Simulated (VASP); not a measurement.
# HfS2 in VASP: single point with PBE+D4

Aim: the single point of HfS2 with PBE+D4.

All numbers are computed with VASP 6.6.1; they aren't measurements. Logs are shortened: lines on timing, memory, paths and dates and some standing lists are left out, and cuts for length are marked.

## 1. The cell of the first run

The cell holds a slab with vacuum, 9 atoms: a = 6.343 Å, b = 6.343 Å, c = 21.080 Å, α = 90.00°, β = 90.00°, γ = 120.00°.

## 2. Single point, PBE+D4

File INCAR:

```
  ALGO = Normal
  DIPOL = 0.5 0.5 0.419
  EDIFF = 1E-6
  ENCUT = 400
  GGA = PE
  GGA_COMPAT = False
  IDIPOL = 3
  ISIF = 2
  ISMEAR = 0
  IVDW = 13
  LASPH = True
  LCHARG = False
  LDIPOL = True
  LREAL = False
  LWAVE = False
  NBANDS = 43
  NELM = 120
  NELMDL = -8
  PREC = Accurate
  SIGMA = 0.04
```

File KPOINTS:

```
k-points
0
Gamma
  6 6 1
```

File POSCAR:

```
HfS2
1.0
    0.0000000000      6.3428108326      0.0000000000
   -5.4930353399     -3.1714054163      0.0000000000
    0.0000000000      0.0000000000     21.0800000000
S Hf
6 3
Direct
    0.6666670000      0.6666670000      0.3513386370
    0.3338871174      1.0003447434      0.3515025803
    0.9998569185      0.3331212741      0.3514607401
    0.3334228513      0.3336256015      0.4874157753
    1.0000466280      0.6667681794      0.4873780722
    0.6670170556      0.9997334779      0.4876532868
    0.3337248247      0.6667486311      0.4193464932
   -0.0001909408     -0.0001282410      0.4193115931
    0.6669466270      0.3334976805      0.4195653867
```

Potentials or basis: VASP PAW PBE potentials, release 64 (S, Hf_pv).

Launch:

```bash
> cat potpaw_PBE.64/S/POTCAR potpaw_PBE.64/Hf_pv/POTCAR > POTCAR
> mpirun -np 1 vasp_std > vasp.out
```

OUTCAR:

```text
EDIFF = 1E-6
   ENCUT = 400
   GGA = PE
   ISIF = 2
   ISMEAR = 0
   IVDW = 13
   LASPH = True
   LREAL = False
   NELM = 120
   NELMDL = -8
   PREC = Accurate

 ion  position               nearest neighbor table
   1  0.667  0.667  0.351-   7 2.55   8 2.55   9 2.56
   2  0.334  0.000  0.352-   7 2.55   9 2.55   8 2.55
   3  1.000  0.333  0.351-   8 2.55   9 2.55   7 2.56
   4  0.333  0.334  0.487-   7 2.55   9 2.55   8 2.56
   5  0.000  0.667  0.487-   9 2.55   8 2.55   7 2.56
   6  0.667  1.000  0.488-   8 2.56   7 2.56   9 2.56
   7  0.334  0.667  0.419-   1 2.55   4 2.55   2 2.55   3 2.56   5 2.56   6 2.56   8 3.66   9 3.66
                             9 3.66   9 3.66   8 3.66   8 3.66
   8  1.000  1.000  0.419-   3 2.55   1 2.55   5 2.55   2 2.55   6 2.56   4 2.56   7 3.66   9 3.66
                             9 3.66   7 3.66   7 3.66   9 3.66
   9  0.667  0.333  0.420-   5 2.55   2 2.55   4 2.55   3 2.55   1 2.56   6 2.56   8 3.66   7 3.66
                             8 3.66   7 3.66   7 3.66   8 3.66

  LATTYP: Found a hexagonal cell.
 ALAT       =     6.3428108326
 C/A-ratio  =     3.3234476885

  Lattice vectors:

 A1 = (   0.0000000000,   6.3428108326,   0.0000000000)
 A2 = (  -5.4930353399,  -3.1714054163,   0.0000000000)
 A3 = (   0.0000000000,   0.0000000000,  21.0800000000)

Analysis of symmetry for initial positions (statically):
=====================================================================
 Subroutine PRICEL returns:
 Original cell was already a primitive cell.

 Routine SETGRP: Setting up the symmetry group for a
 hexagonal supercell.

 Subroutine GETGRP returns: Found  1 space group operations
 (whereof  1 operations were pure point group operations)
 out of a pool of 24 trial point group operations.

The static configuration has the point symmetry C_1 .

Analysis of symmetry for dynamics (positions and initial velocities):
=====================================================================
 Subroutine PRICEL returns:
 Original cell was already a primitive cell.

 Routine SETGRP: Setting up the symmetry group for a
 hexagonal supercell.

 Subroutine GETGRP returns: Found  1 space group operations
 (whereof  1 operations were pure point group operations)
 out of a pool of 24 trial point group operations.

The dynamic configuration has the point symmetry C_1 .

 Subroutine INISYM returns: Found  1 space group operations
 (whereof  1 operations are pure point group operations),
 and found     1 'primitive' translations

----------------------------------------------------------------------------------------

                                     Primitive cell

  volume of cell :     734.4543

  direct lattice vectors                    reciprocal lattice vectors
     0.000000000  6.342810833  0.000000000    -0.091024355  0.157658809  0.000000000
    -5.493035340 -3.171405416  0.000000000    -0.182048710  0.000000000  0.000000000
     0.000000000  0.000000000 21.080000000     0.000000000  0.000000000  0.047438330

  length of vectors
     6.342810833  6.342810856 21.080000000     0.182048711  0.182048710  0.047438330

  position of ions in fractional coordinates (direct lattice)
     0.666667000  0.666667000  0.351338637
     0.333887117  0.000344743  0.351502580
     0.999856919  0.333121274  0.351460740
     0.333422851  0.333625602  0.487415775
     0.000046628  0.666768179  0.487378072
     0.667017056  0.999733478  0.487653287
     0.333724825  0.666748631  0.419346493
     0.999809059  0.999871759  0.419311593
     0.666946627  0.333497681  0.419565387

  ion indices of the primitive-cell ions
   primitive index   ion index
                 1           1
                 2           2
                 3           3
                 4           4
                 5           5
                 6           6
                 7           7
                 8           8
                 9           9

----------------------------------------------------------------------------------------

 KPOINTS: k-points

Automatic generation of k-mesh.
 Grid dimensions read from file:
 generate k-points for:    6    6    1

 Generating k-lattice:

  Cartesian coordinates                     Fractional coordinates (reciprocal lattice)
    -0.015170726  0.026276468  0.000000000     0.166666667  0.000000000  0.000000000
    -0.030341452  0.000000000  0.000000000     0.000000000  0.166666667  0.000000000
     0.000000000  0.000000000  0.047438330     0.000000000  0.000000000  1.000000000

  Length of vectors
     0.030341452  0.030341452  0.047438330

  Shift w.r.t. Gamma in fractional coordinates (k-lattice)
     0.000000000  0.000000000  0.000000000

 Subroutine IBZKPT returns following result:
 ===========================================

 Found     20 irreducible k-points:

 Following reciprocal coordinates:
            Coordinates               Weight
  0.000000  0.000000  0.000000      1.000000
  0.166667  0.000000  0.000000      2.000000
  0.000000  0.166667  0.000000      2.000000
 -0.166667  0.166667  0.000000      2.000000
  0.333333  0.000000  0.000000      2.000000
  0.000000  0.333333  0.000000      2.000000
[... 12 lines left out ...]
  0.500000 -0.166667  0.000000      2.000000
  0.333333  0.333333  0.000000      2.000000
   k-points           NKPTS =     20   k-points in BZ     NKDIM =     20   number of bands    NBANDS=     43
   number of dos      NEDOS =    301   number of ions     NIONS =      9
   total plane-waves  NPLWV = 246960
   dimension x,y,z NGX =    42 NGY =   42 NGZ =  140
   dimension x,y,z NGXF=    84 NGYF=   84 NGZF=  280
   ions per type =               6   3
   NGX,Y,Z   is equivalent  to a cutoff of  11.01, 11.01, 11.04 a.u.
   NGXF,Y,Z  is equivalent  to a cutoff of  22.02, 22.02, 22.08 a.u.
 SYSTEM =  unknown system
   PREC   = accura    normal or accurate (medium, high low for compatibility)
   ISTART =      0    job   : 0-new  1-cont  2-samecut
   ICHARG =      2    charge: 1-file 2-atom 10-const
   ISPIN  =      1    spin polarized calculation?
   LNONCOLLINEAR =      F non collinear calculations
   LSORBIT =      F    spin-orbit coupling
   LASPH  =      T    aspherical Exc in radial PAW
   ENCUT  =  400.0 eV  29.40 Ry    5.42 a.u.  10.34 10.34 34.38*2*pi/ulx,y,z
   NELM   =    120;   NELMIN=  2; NELMDL= -8     # of ELM steps
   EDIFF  = 0.1E-05   stopping-criterion for ELM
   LREAL  =      F    real-space projection
   EDIFFG = 0.1E-04   stopping-criterion for IOM
   NSW    =      0    number of steps for IOM
   IBRION =     -1    ionic relax: 0-MD 1-quasi-New 2-CG
   NFREE  =      0    steps in history (QN), initial steepest desc. (CG)
   ISIF   =      2    stress and relaxation
   ISYM   =      2    0-nonsym 1-usesym 2-fastsym
   POTIM  = 0.5000    time-step for ionic-motion
   TEBEG  =    0.0;   TEEND  =   0.0 temperature during run
   PSTRESS=    0.0 pullay stress
   NELECT =      66.0000    total number of electrons
   NUPDOWN=      -1.0000    fix difference up-down
   EMIN   =  10.00;   EMAX   =-10.00  energy-range for DOS
   EFERMI =   0.00;   METHOD = LEGACY
   ISMEAR =     0;   SIGMA  =   0.04  broadening in eV -4-tet -1-fermi 0-gaus
   EFERMI_NEDOS =   21; number of points for ismear=-14 and -15
   IALGO  =     38    algorithm
   IMIX   =      4    mixing-type and parameters
     AMIX     =   0.40;   BMIX     =  1.00
     AMIX_MAG =   1.60;   BMIX_MAG =  1.00
  volume/ion in A,a.u.               =      81.61       550.70
  Fermi-wavevector in a.u.,A,eV,Ry     =   0.733277  1.385692  7.315781  0.537695
  Thomas-Fermi vector in A             =   1.825946
   LORBIT       =      0    0 simple, 1 ext, 2 COOP (PROOUT), +10 PAW based schemes
   GGA     = PE    functional components
   LHFCALC =     F    Hartree Fock is set to
   AEXX    =    0.0000 exact exchange contribution
   IVDW    =    13    specifies the selected vdW correction
   LEPSILON=     F    determine dielectric tensor
   LRPA    =     F    only Hartree local field effects (RPA)
 non-spin polarized calculation
 Gauss-broadening in eV      SIGMA  =   0.04
  energy-cutoff  :      400.00
  volume of cell :      734.45
 maximum number of plane-waves:     13366
 NGX is ok and might be reduce to    42
   NGX = 21   NGY = 21   NGZ = 69

 dipolmoment           0.000000      0.000000     -0.000001 electrons x Angstroem

 number of electron      66.0000005 magnetization

 dipolmoment           0.000000      0.000000      0.001338 electrons x Angstroem

 Free energy of the ion-electron system (eV)
  ---------------------------------------------------
  ext. energy  EPLUGINS =         0.00000000
  ---------------------------------------------------
  free energy    TOTEN  =       -68.76343323 eV

  energy without entropy =      -68.76343323  energy(sigma->0) =      -68.76343323

 E-fermi :  -3.6074     XC(G=0):  -3.1074

 val. band max:       -3.8174217717   @ k =   0.0000   0.0000   0.0000
 cond. band min:      -2.4415729727   @ k =   0.0000   0.5000   0.0000
 fundamental gap:      1.3758487990
 Fermi energy:        -3.6073885208

 k-point     1 :       0.0000    0.0000    0.0000
  band No.  band energies     occupation
      1     -34.4903      2.00000
      2     -34.4900      2.00000
      3     -34.4894      2.00000
      4     -34.4893      2.00000
      5     -34.4795      2.00000
      6     -34.4419      2.00000
[... 35 lines left out ...]
     42      -0.1453      0.00000
     43       1.5438      0.00000

 k-point     2 :       0.1667    0.0000    0.0000
  band No.  band energies     occupation
      1     -34.5174      2.00000
      2     -34.5096      2.00000
      3     -34.4765      2.00000
      4     -34.4588      2.00000
      5     -34.4545      2.00000
      6     -34.4432      2.00000
[... 35 lines left out ...]
     42       0.1358      0.00000
     43       1.4324      0.00000

 k-point     3 :       0.0000    0.1667    0.0000
  band No.  band energies     occupation
      1     -34.5174      2.00000
      2     -34.5096      2.00000
      3     -34.4765      2.00000
      4     -34.4588      2.00000
      5     -34.4545      2.00000
      6     -34.4432      2.00000
[... 35 lines left out ...]
     42       0.1359      0.00000
     43       1.4326      0.00000

 k-point     4 :      -0.1667    0.1667    0.0000
  band No.  band energies     occupation
      1     -34.5174      2.00000
      2     -34.5096      2.00000
      3     -34.4765      2.00000
      4     -34.4588      2.00000
      5     -34.4545      2.00000
      6     -34.4432      2.00000
[... 679 lines left out ...]
     42       0.3485      0.00000
     43       1.2853      0.00000

 k-point    19 :       0.5000   -0.1667    0.0000
  band No.  band energies     occupation
      1     -34.5306      2.00000
      2     -34.4997      2.00000
      3     -34.4635      2.00000
      4     -34.4570      2.00000
      5     -34.4527      2.00000
      6     -34.4474      2.00000
[... 35 lines left out ...]
     42       0.3485      0.00000
     43       1.2852      0.00000

 k-point    20 :       0.3333    0.3333    0.0000
  band No.  band energies     occupation
      1     -34.5011      2.00000
      2     -34.5007      2.00000
      3     -34.5004      2.00000
      4     -34.4542      2.00000
      5     -34.4540      2.00000
      6     -34.4532      2.00000
[... 35 lines left out ...]
     42       0.1738      0.00000
     43       1.9037      0.00000

------------------------ aborting loop because EDIFF is reached ----------------------------------------

 vacuum level on the upper side and lower side of the slab       (xc-potential included)        -0.117        -0.125

  DFT-D4 for vdW energy calculation

  Edisp (eV):   -1.73126

  FORCE on cell =-STRESS in cart. coord.  units (eV):
  Direction    XX          YY          ZZ          XY          YZ          ZX
  --------------------------------------------------------------------------------------
  -------------------------------------------------------------------------------------
  Total      -2.87895    -2.87625    -0.60504    -0.00009    -0.00502    -0.00029
  in kB      -6.28030    -6.27440    -1.31987    -0.00020    -0.01096    -0.00063
  external pressure =       -4.62 kB  Pullay stress =        0.00 kB

 VOLUME and BASIS-vectors are now :
 -----------------------------------------------------------------------------
  energy-cutoff  :      400.00
  volume of cell :      734.45
      direct lattice vectors                 reciprocal lattice vectors
     0.000000000  6.342810833  0.000000000    -0.091024355  0.157658809  0.000000000
    -5.493035340 -3.171405416  0.000000000    -0.182048710  0.000000000  0.000000000
     0.000000000  0.000000000 21.080000000     0.000000000  0.000000000  0.047438330

 POSITION                                       TOTAL-FORCE (eV/Angst)
 -----------------------------------------------------------------------------------
     -3.66203      2.11427      7.40622         0.005211      0.007952      0.059517
     -0.00189      2.11669      7.40967         0.005621     -0.005773      0.047393
     -1.82985      5.28544      7.40879        -0.010693     -0.000015      0.047637
     -1.83262      1.05678     10.27472         0.011506      0.001855     -0.060870
     -3.66258     -2.11430     10.27393        -0.004586      0.010297     -0.053685
     -5.49157      1.06020     10.27973        -0.007007     -0.013423     -0.094160
     -3.66247      0.00222      8.83982        -0.004712     -0.010176      0.019748
     -5.49233      3.17060      8.83909        -0.009892      0.012054      0.021401
     -1.83191      3.17266      8.84444         0.014553     -0.002771      0.013020
 -----------------------------------------------------------------------------------
    total drift:                                0.000031     -0.000090     -0.000085

  FREE ENERGIE OF THE ION-ELECTRON SYSTEM (eV)
  ---------------------------------------------------
  free  energy   TOTEN  =       -70.4946962340 eV

  energy  without entropy=      -70.4946962340  energy(sigma->0) =      -70.49469623

 vacuum level on the upper side and lower side of the slab         2.533         2.524
```

Run time: 26 min. Hardware: 1 thread of Intel Xeon 8259CL, shared host; peak memory 0.72 GiB.

Results:

- Free energy: -70.4947 eV
- Largest force: 0.095 eV/Å
- Band gap on the k mesh: 1.38 eV
- Dispersion energy per atom: -0.192 eV

Forces in eV/Å, atoms in the order of the input:
```
S    0.005  0.008  0.060
S    0.006 -0.006  0.047
S   -0.011  0.000  0.048
S    0.012  0.002 -0.061
S   -0.005  0.010 -0.054
S   -0.007 -0.013 -0.094
Hf  -0.005 -0.010  0.020
Hf  -0.010  0.012  0.021
Hf   0.015 -0.003  0.013
```

Levels at points of the mesh, in eV from the valence-band top:
```csv
k point,band 29,band 30,band 31,band 32,band 33,band 34,band 35,band 36,band 37,band 38
"(0.00, 0.00, 0.00)",-1.68,-1.68,-0.78,0.00,0.00,2.10,2.10,2.77,2.77,2.87
"(0.50, 0.00, 0.00)",-1.49,-1.20,-1.05,-0.49,-0.48,1.38,2.46,2.46,2.72,2.72
"(0.00, 0.50, 0.00)",-1.49,-1.20,-1.05,-0.49,-0.49,1.38,2.46,2.46,2.72,2.72
"(0.50, 0.50, 0.00)",-1.49,-1.20,-1.05,-0.49,-0.49,1.38,2.46,2.46,2.72,2.72
```

Caveat: spin-orbit coupling is left out, which moves the levels of the heavy elements.
